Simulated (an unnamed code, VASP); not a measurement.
# HfO2: VASP beside the unnamed code

```xyz
3
Lattice="0.0000 2.5292 2.5924 2.5292 0.0000 2.5924 2.5292 2.5292 0.0000" Properties=species:S:1:pos:R:3 pbc="T T T"
Hf    0.0000    0.0000    0.0000
O     1.2646    1.2646    1.2962
O     3.7937    3.7937    3.8886
```

Change from the starting cell: strain +0.000 along x and y, +0.025 along z, atoms carried along.

Alike in both runs: task single point; functional r2SCAN; k mesh 8 × 8 × 8; occupations gaussian, width 0.05 eV; no spin polarisation.

```csv
,VASP,unnamed code
version,VASP 6.6.1,unnamed code
potentials or method,"VASP PAW PBE potentials, release 64 (Hf_pv, O)","scalar-relativistic, plane waves, PAW"
plane-wave cutoff (eV),520,500
valence electrons in the cell,22,38
```

```csv
,VASP,unnamed code,unnamed code less VASP
gap on the k mesh at the Fermi level (eV),4.10,4.10,+0.007
least direct gap on the mesh (eV),4.12,4.11,-0.002
pressure (GPa),-10.0,-6.3,+3.74
"traceless stress, the component that is largest in VASP (GPa)",-8.01,-7.88,+0.129
```

VASP's potentials were made for PBE, not for r2SCAN. VASP's potentials hold 22 valence electrons a cell and the unnamed code's 38, so a difference there can come from the potentials and not from the codes.

Spin-orbit coupling is off throughout.

Run times:

|  | VASP | unnamed code |
| --- | --- | --- |
| wall time | not given | 3.1 s |
| run on | 1 core | 2 threads |
| processor | Intel Xeon Platinum 8488C (Sapphire Rapids) | virtual AMD Turin (Zen 5) |
| launch command | `mpirun -np 1 vasp_std > vasp.out` | `dft run input.yaml --threads 2 --pin off --max-ram 5120MiB --backend cpu --events-out ev --progress --plain --runs-dir out` |

Each time is that of a single run on a host shared with other jobs, which can slow it. A run may also have computed things that aren't shown. The unnamed code was a development build. These times show the scale of the cost.
